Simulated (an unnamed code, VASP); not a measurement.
**AlCo: VASP beside the unnamed code**

The input INCAR:

```
ALGO = Fast
EDIFF = 1E-7
ENCUT = 520
GGA = PE
ISIF = 2
ISMEAR = 0
ISPIN = 2
LASPH = T
LCHARG = F
LMAXMIX = 4
LORBIT = 11
LREAL = F
LWAVE = F
MAGMOM = -0.01 0.16
NBANDS = 17
NELM = 150
PREC = Accurate
SIGMA = 0.15
```

The input KPOINTS:

```
k-points
0
Gamma
  18 18 18
```

File POSCAR:

```
AlCo
1.0
    2.9836824143      0.7459206036      0.7459206036
    0.7459206036      2.9836824143      0.7459206036
    0.7459206036      0.7459206036      2.9836824143
Al Co
1 1
Direct
    0.0000000000      0.0000000000      0.0000000000
    0.5000000000      0.5000000000      0.5000000000
```

Input for the unnamed code:

```yaml
crystal:
  lattice:
    - [2.9836824143, 0.7459206036, 0.7459206036]
    - [0.7459206036, 2.9836824143, 0.7459206036]
    - [0.7459206036, 0.7459206036, 2.9836824143]
  atoms:
    - { symbol: Al, position: [0.0, 0.0, 0.0], spin: -0.01 }
    - { symbol: Co, position: [0.5, 0.5, 0.5], spin: 0.16 }
basis:
  ecutwfc: 420
kpoints:
  mp_grid: { grid: [18, 18, 18] }
hamiltonian:
  xc: pbe
scf:
  occupations: { method: gaussian, width: 0.15 }
output:
  forces: true
  stress: true
  eigenvalues: true
  populations: true
magnetization:
  spin_polarized: true
```

Alike in both runs: task single point; functional PBE; k mesh 18 × 18 × 18; occupations gaussian, width 0.15 eV; collinear spin.

```csv
,VASP,unnamed code
version,VASP 6.6.1,unnamed code
potentials or method,"VASP PAW PBE potentials, release 64 (Al, Co)","scalar-relativistic, plane waves, PAW"
plane-wave cutoff (eV),520,420
valence electrons in the cell,12,20
```

```csv
,VASP,unnamed code,unnamed code less VASP
gap on the k mesh at the Fermi level (eV),none,none,-
net moment per atom (μB),0.00,0.00,0.000
```

A gap of «none» marks a metal or a gap that the smearing closes. With one functional, cell and mesh, what is left measures potentials, basis and numerics. VASP's potentials hold 12 valence electrons a cell and the unnamed code's 20, so a difference there can come from the potentials and not from the codes. The unnamed code's warnings: seeded moment not kept.

Run times:

|  | VASP | unnamed code |
| --- | --- | --- |
| wall time | not given | 17 s |
| run on | 1 core | 1 thread |
| processor | Intel Xeon 6975P-C (Granite Rapids) | Arm Neoverse V2 |
| launch command | `mpirun -np 1 vasp_std > vasp.out` | `dft run input.yaml --threads 1 --pin off --max-ram 2560MiB --backend cpu --events-out ev --progress --plain --runs-dir out` |

Each run was timed once on a shared host, so it is rough. A run may also have computed things that aren't shown. The unnamed code was a development build. These times show the scale of the cost.
